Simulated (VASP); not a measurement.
Set up this calculation in VASP 6.6.1, as the native input.

```
Task                   : relaxation of cell and atoms
Functional             : LDA
Potentials or basis    : VASP PAW LDA potentials, release 64 (B, N)
Cutoff                 : 600 eV
k mesh                 : 10 × 10 × 10
Occupations            : gaussian, width 0.1 eV
Spin                   : no spin polarisation
Dipole correction      : no
Further INCAR settings : ALGO = Normal; EDIFF = 1e-07; IBRION = 2; EDIFFG = -0.05; NSW = 100; ISIF = 3
```

The structure of BN lies in POSCAR:

```
BN
1.0
    0.0000000000      1.8075000000      1.8075000000
    1.8075000000      0.0000000000      1.8075000000
    1.8075000000      1.8075000000      0.0000000000
B N
1 1
Direct
    0.0000000000      0.0000000000      0.0000000000
    0.2500000000      0.2500000000      0.2500000000
```

These files were run (other wordings do the same):

INCAR

```
SYSTEM = BN
PREC = Accurate
ENCUT = 600
EDIFF = 1E-7
ISMEAR = 0
SIGMA = 0.1
LREAL = .False.
LASPH = .True.
NELM = 120
ALGO = Normal
ISIF = 3
LWAVE = .False.
LCHARG = .False.
GGA = CA
IBRION = 2
NSW = 100
EDIFFG = -0.05
GGA_COMPAT = .False.
NELMIN = 4
```

KPOINTS

```
Automatic mesh
0
Gamma
  10 10 10
  0 0 0
```

Potentials or basis: VASP PAW LDA potentials, release 64 (B, N).

The run is started by

```console
$ cat potpaw_LDA.64/B/POTCAR potpaw_LDA.64/N/POTCAR > POTCAR
$ mpirun -np 1 vasp_std > vasp.out
```

Results of the run:

The relaxed volume is 5.75 Å³/atom and the relaxed cell is a = 2.533 Å, b = 2.533 Å, c = 2.533 Å, α = 60.00°, β = 60.00°, γ = 60.00°. The space group after relaxing (to 0.1 Å) is F-43m (No. 216), the energy gained by relaxing is 5.2 meV/atom and the ionic steps are 3. The pressure after relaxing is -0.1 GPa. The band gap on the k mesh is 4.38 eV (least direct gap 8.81 eV).

Run time: 10 s on 1 thread of Intel Xeon 8481C, on a shared host, peak memory 0.11 GiB.
